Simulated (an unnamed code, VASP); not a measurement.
## AlInAsP3: VASP beside the unnamed code

```
CELL_PARAMETERS angstrom
5.13891 0.00000 0.00000
0.00000 5.13891 0.00000
0.00000 0.00000 5.65967
ATOMIC_POSITIONS crystal
Al 0.00000 0.00000 0.75217
In 0.50000 0.50000 0.67107
P 0.00000 0.00000 0.03047
P 0.50000 0.50000 0.98261
P 0.50000 0.50000 0.28647
As 0.00000 0.00000 0.30623
```

Alike in both runs: task relaxation of cell and atoms; functional PBE; k mesh 4 × 4 × 4; occupations gaussian, width 0.1 eV; no spin polarisation.

```csv
,VASP,unnamed code
version,VASP 6.6.1,unnamed code
potentials or method,"VASP PAW PBE potentials, release 64 (Al, In_d, P, As)","scalar-relativistic, plane waves, PAW"
plane-wave cutoff (eV),500,420
valence electrons in the cell,36,46
```

The unnamed code gave:

* gap on the k mesh at the Fermi level, each at its own relaxed structure (eV): none
* relaxed volume (Å³/atom): 19.34
* relaxed length of the cell vector where the two differ most in proportion (Å): 8.613

**Question.** Estimate VASP's values.

**Answer.** gap on the k mesh at the Fermi level, each at its own relaxed structure (eV): none; relaxed volume (Å³/atom): 19.15; relaxed length of the cell vector where the two differ most in proportion (Å): 9.532.

A gap of «none» marks a metal or a gap that the smearing closes. One of these differences is far larger than is usual between the two programs; its cause wasn't traced. VASP's potentials hold 36 valence electrons a cell and the unnamed code's 46, so a difference there can come from the potentials and not from the codes.

Noted on VASP's run: the volume moved by over 15 %.

How long it took:

- unnamed code: 7.0 min of wall time on 1 thread of an Intel Xeon at 2.5 GHz (Skylake/Cascade Lake), started by `dft run input.yaml --threads 1 --pin off --max-ram 2560MiB --backend cpu --events-out ev --progress --plain --runs-dir out`.

Each time is that of a single run on a shared host, so it is rough. The unnamed code's time covers its whole relaxation, of 25 steps. The unnamed code was a development build. These times show the scale of the cost.
